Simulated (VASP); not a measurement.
Write the native input for VASP 6.6.1 that does the following.

| Quantity | Value |
| --- | --- |
| Task | relaxation of the atoms |
| Functional | PBE |
| Potentials or basis | VASP PAW PBE potentials, release 64 (In_d, P) |
| Cutoff | 450 eV |
| k mesh | 10 × 10 × 10 |
| Occupations | gaussian, width 0.02 eV |
| Spin | no spin polarisation |
| Dipole correction | no |
| Further INCAR settings | ALGO = Normal; EDIFF = 1e-07; IBRION = 2; EDIFFG = -0.002; NSW = 60 |

The structure of InP (pbe) lies in POSCAR:

```
InP
1.0
   -0.0240560801      2.9854327364      3.0094888166
    2.9854327364     -0.0240560801      3.0094888166
    2.9613766563      2.9613766563      0.0000000000
In P
1 1
Direct
   -0.0012011535     -0.0012011535      0.0012011535
    0.2512011535      0.2512011535      0.2487988465
```

This cell differs from its parent crystal: strained cell.

These files were run (other wordings do the same):

INCAR

```
SYSTEM = InP
  PREC = Accurate
  ENCUT = 450
  EDIFF = 1E-7
  ISMEAR = 0
  SIGMA = 0.02
  LREAL = .FALSE.
  LASPH = .TRUE.
  NELM = 120
  ALGO = Normal
  ISIF = 2
  LWAVE = .FALSE.
  LCHARG = .FALSE.
  GGA = PE
  IBRION = 2
  NSW = 60
  EDIFFG = -0.002
  GGA_COMPAT = .FALSE.
  NELMIN = 4
```

KPOINTS

```
Automatic mesh
0
G
  10 10 10
  0 0 0
```

Potentials or basis: VASP PAW PBE potentials, release 64 (In_d, P).

Run with:

```sh
$ cat potpaw_PBE.64/In_d/POTCAR potpaw_PBE.64/P/POTCAR > POTCAR
$ mpirun -np 1 vasp_std > vasp.out
```

Results of the run:

| Quantity | Value |
| --- | --- |
| Pressure after relaxing | -0.8 GPa |
| Band gap on the k mesh | 0.30 eV, direct |

Caveat: the cell differs from its parent crystal (strained cell); the relaxation stopped at its first step, so nothing moved; spin-orbit coupling is left out, which moves the levels of the heavy elements.

Wall time 3.8 min on 1 thread of Intel Xeon 8259CL (shared host), peak memory 0.25 GiB.
